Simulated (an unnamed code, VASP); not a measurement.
**Ru in VASP and in the unnamed code**

The input INCAR:

```
ALGO     = Normal         # electronic algorithm
EDIFF    = 1E-6           # SCF threshold, eV
ENCUT    = 500            # plane-wave cutoff, eV
GGA      = PE             # functional
GGA_COMPAT= F            
ISIF     = 2              # what is computed and relaxed
ISMEAR   = 0              # smearing method
LASPH    = T              # aspherical terms in the spheres
LCHARG   = F              # write CHGCAR
LREAL    = F              # projectors in reciprocal space
LWAVE    = F              # write WAVECAR
NBANDS   = 21             # bands
NELM     = 120            # most SCF steps
PREC     = Accurate       # precision mode
SIGMA    = 0.15           # smearing width, eV
```

Contents of KPOINTS:

```
k-points
0
Gamma
  24 24 12
```

POSCAR

```
Ru
1.0
    2.7057993342      0.0000000000      0.0000000000
   -1.3528996671      2.3432909610      0.0000000000
    0.0000000000      0.0000000000      4.2819000000
Ru
2
Direct
    0.1584478292      0.5386415921      0.2500000000
    0.6666666667      0.3333333333      0.7500000000
```

Input for the unnamed code:

```yaml
crystal:
  lattice:
    - [2.7057993342, 0.0, 0.0]
    - [-1.3528996671, 2.343290961, 0.0]
    - [0.0, 0.0, 4.2819]
  atoms:
    - { symbol: Ru, position: [0.1584478292, 0.5386415921, 0.25] }
    - { symbol: Ru, position: [0.6666666667, 0.3333333333, 0.75] }
basis:
  ecutwfc: 420
kpoints:
  mp_grid: { grid: [24, 24, 12] }
hamiltonian:
  xc: pbe
scf:
  occupations: { method: gaussian, width: 0.15 }
output:
  forces: true
  stress: true
  eigenvalues: true
```

Alike in both runs: task single point; functional PBE; k mesh 24 × 24 × 12; occupations gaussian, width 0.15 eV; no spin polarisation.

|  | VASP | unnamed code |
| --- | --- | --- |
| version | VASP 6.6.1 | unnamed code |
| potentials or method | VASP PAW PBE potentials, release 64 (Ru_pv) | scalar-relativistic, plane waves, PAW |
| plane-wave cutoff (eV) | 500 | 420 |
| valence electrons in the cell | 28 | 32 |

```csv
,VASP,unnamed code,unnamed code less VASP
gap on the k mesh at the Fermi level (eV),none,none,-
pressure (GPa),13.2,13.2,0.00
"traceless stress, the component that is largest in VASP (GPa)",-10.52,-10.39,+0.132
rms of the force components (eV/Å),1.374,1.367,-0.0069
```

Atom by atom the forces differ by 0.009 eV/Å (rms over components). A gap of «none» marks a metal or a gap that the smearing closes. VASP's potentials hold 28 valence electrons a cell and the unnamed code's 32, so a difference there can come from the potentials and not from the codes.

Run times:

|  | VASP | unnamed code |
| --- | --- | --- |
| wall time | not given | 47 s |
| run on | 1 core | 1 thread |
| processor | AMD EPYC 9R45 (Zen 5) | Intel Xeon Platinum 8259CL (Skylake/Cascade Lake) |
| launch command | `mpirun -np 1 vasp_std > vasp.out` | `dft run input.yaml --threads 1 --pin off --max-ram 2560MiB --backend cpu --events-out ev --progress --plain --runs-dir out` |

Each run was timed once on a host shared with other jobs, which can slow it. A time includes anything else that the run computed. The unnamed code was a development build.
